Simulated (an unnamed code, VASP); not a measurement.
**TiTe in VASP and in the unnamed code**

```
CELL_PARAMETERS angstrom
3.76357 0.00000 0.00000
-1.88178 3.25935 0.00000
0.00000 0.00000 6.27229
ATOMIC_POSITIONS crystal
Te 0.66667 0.33333 0.75000
Te 0.33333 0.66667 0.25000
Ti 0.00000 0.00000 0.50000
Ti 0.00000 0.00000 0.00000
```

Change from the starting cell: volume scaled by 0.94.

Alike in both runs: task single point; functional PBEsol; k mesh 8 × 8 × 4; occupations fermi-dirac, width 0.05 eV; no spin polarisation.

|  | VASP | unnamed code |
| --- | --- | --- |
| version | VASP 6.6.1 | unnamed code |
| potentials or method | VASP PAW PBE potentials, release 64 (Te, Ti_sv), cutoff 520 eV | all-electron LAPW, scalar-relativistic |

```tsv
	VASP	unnamed code	unnamed code less VASP
gap on the k mesh at the Fermi level (eV)	none	none	-
pressure (GPa)	11.3	11.2	-0.09
traceless stress, the component that is largest in VASP (GPa)	5.38	5.37	-0.014
```

VASP's potentials were made for PBE, not for PBEsol. A gap of «none» marks a metal or a gap that the smearing closes. The unnamed code ran all-electron here, and VASP with PAW potentials.

Neither program's run includes spin-orbit coupling.

Run times:

|  | VASP | unnamed code |
| --- | --- | --- |
| wall time | not given | 15 s |
| run on | 1 core | 2 threads |
| processor | AMD EPYC 7R13 | Arm Neoverse V2 |
| launch command | `mpirun -np 1 vasp_std > vasp.out` | `dft run input.yaml --threads 2 --pin off --max-ram 8192MiB --backend cpu --events-out ev --progress --plain --runs-dir out` |

Each time is that of a single run on a host shared with other jobs, which can slow it. A run may also have computed things that aren't shown. The unnamed code was a development build.
